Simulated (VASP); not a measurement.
Crystal: ZnO.

```xyz
4
Lattice="3.2299 0.0000 0.0000 -1.6150 2.7972 0.0000 0.0000 0.0000 5.2145" Properties=species:S:1:pos:R:3 pbc="T T T"
Zn    1.6150    0.9324    2.5997
Zn    0.0000    1.8648    5.2069
O     0.0000    1.8648    1.9683
O     1.6150    0.9324    4.5755
```

Base run:

- Program: VASP 6.6.1
- Functional: LDA
- Potentials or basis: VASP PAW LDA potentials, release 64 (Zn, O)
- Cutoff: 600 eV
- k mesh: 9 × 9 × 5
- Occupations: fermi-dirac, width 0.05 eV
- Spin: no spin polarisation

Its results: band gap on the k mesh 0.75 eV; pressure -4.9 GPa.

The run is repeated on the same cell with these changes: functional from LDA to PBE; potentials or basis from VASP PAW LDA potentials, release 64 (Zn, O) to VASP PAW PBE potentials, release 64 (Zn, O). What comes out?

Band gap on the k mesh 0.79 eV; pressure 7.4 GPa.

Caveats: semilocal functionals underestimate gaps, and a narrow one can read as zero; the cell stands under tension (at least some runs); the cell stands under pressure (at least some runs).

Wall-clock times with 4 atoms in the input: LDA single point, 51 s on one MPI rank of Intel Xeon (Emerald Rapids); PBE single point, 72 s on one MPI rank of Intel Xeon 8481C. The times give a sense of scale, and aren't a controlled comparison. The hosts were shared with other jobs, which can slow a run.
